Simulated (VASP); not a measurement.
Wanted: the native input for a VASP 6.6.1 run.

| Item | Value |
| --- | --- |
| Task | single point |
| Functional | PBE-based global hybrid with 40 % exact exchange |
| Potentials or basis | VASP PAW PBE potentials, release 64 (Zn, O_h) |
| Cutoff | 1000 eV |
| k mesh | 4 × 4 × 4 |
| Occupations | gaussian, width 0.05 eV |
| Spin | no spin polarisation |
| Dipole correction | no |
| Grid for exact exchange (PRECFOCK) | Normal |
| Share of exact exchange | 0.4 |
| Further INCAR settings | ALGO = Normal; EDIFF = 1e-06; NBANDS = 26 |

Crystal: ZnO.

```
CELL_PARAMETERS angstrom
3.24198 0.00000 0.00000
-1.62099 2.80764 0.00000
0.00000 0.00000 5.22764
ATOMIC_POSITIONS crystal
Zn 0.33333 0.66667 0.00145
Zn 0.66667 0.33333 0.50145
O 0.33333 0.66667 0.38065
O 0.66667 0.33333 0.88065
```

The input as run:

POSCAR

```
ZnO
1.0
    3.2419811878      0.0000000000      0.0000000000
   -1.6209905939      2.8076380673      0.0000000000
    0.0000000000      0.0000000000      5.2276401338
Zn O
2 2
Direct
    0.3333333333      0.6666666667      0.0014489149
    0.6666666667      0.3333333333      0.5014489149
    0.3333333333      0.6666666667      0.3806510851
    0.6666666667      0.3333333333      0.8806510851
```

INCAR.step1

```
ALGO = Normal
EDIFF = 1E-5
ENCUT = 1000
GGA = PE
GGA_COMPAT = F
ISIF = 2
ISMEAR = 0
LASPH = T
LCHARG = F
LREAL = F
LWAVE = T
NBANDS = 26
NELM = 120
PREC = Accurate
SIGMA = 0.05
```

INCAR.step2

```
AEXX = 0.4
ALGO = Normal
EDIFF = 1E-6
ENCUT = 1000
GGA = PE
GGA_COMPAT = F
ISIF = 2
ISMEAR = 0
ISTART = 1
LASPH = T
LCHARG = F
LHFCALC = T
LREAL = F
LWAVE = F
NBANDS = 26
NELM = 120
PREC = Accurate
PRECFOCK = Normal
SIGMA = 0.05
```

KPOINTS

```
k-points
0
Gamma
  4 4 4
```

Potentials or basis: VASP PAW PBE potentials, release 64 (Zn, O_h).

Command:

```sh
$ cat potpaw_PBE.64/Zn/POTCAR potpaw_PBE.64/O_h/POTCAR > POTCAR
$ cp INCAR.step1 INCAR
$ mpirun -np 1 vasp_std > vasp.out
$ cp INCAR.step2 INCAR
$ mpirun -np 1 vasp_std > vasp.out
```

It gave:

- Pressure: -1.1 GPa
- Largest force: 0.016 eV/Å
- Band gap on the k mesh: 4.75 eV

Caveat: the k points lie up to 0.56 Å⁻¹ apart; the PAW data sets were made with another functional, which shifts forces and pressure a little.

Wall time 87 min on 1 thread of Intel(R) Xeon(R) Platinum 8488C (Sapphire Rapids), with other jobs on the host, peak memory 0.3 GiB.
